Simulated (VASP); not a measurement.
## AgPd4: single point with r2SCAN

System: AgPd4, a slab with vacuum.

```
Pd Ag
1.0
     2.76421    0.00000    0.00000
     0.00000    3.90918    0.00000
     0.00000    0.00000   21.52840
Pd Ag
4 1
Cartesian
  0.0000 0.0000 8.0989
  1.3821 1.9546 9.3382
  1.3821 1.9546 12.1902
  0.0000 0.0000 13.4295
  0.0000 0.0000 10.7642
```

* Program: VASP 6.6.1
* Task: single point
* Functional: r2SCAN
* Potentials or basis: VASP PAW PBE potentials, release 64 (Pd, Ag)
* Cutoff: 440 eV
* k mesh: 13 × 9 × 1
* Occupations: fermi-dirac, width 0.05 eV
* Spin: no spin polarisation
* Dipole correction: yes
* Further INCAR settings: ALGO = Normal; EDIFF = 1e-06; NBANDS = 34

* Largest force: 0.406 eV/Å
* Band gap on the k mesh: zero (an odd number of electrons rules out a gap without spin polarisation)

Forces on the atoms (eV/Å):
```
Pd   0.000  0.000 -0.322
Pd   0.000  0.000 -0.406
Pd   0.000  0.000  0.406
Pd   0.000  0.000  0.322
Ag   0.000  0.000  0.000
```

Levels at points of the mesh, in eV from the Fermi level:
```
           k point  band 22  band 23  band 24  band 25  band 26  band 27  band 28  band 29  band 30  band 31
(0.00, 0.00, 0.00)    -0.71    -0.67    -0.66    -0.39     0.08     0.18     0.23     2.56     4.60     4.79
```

Wall time 24 min on 1 thread of Oxide Virtual Turin-like Processor, on a shared host, peak memory 0.39 GiB.

Caveat: the PAW data sets were made with another functional, which shifts forces and pressure a little.
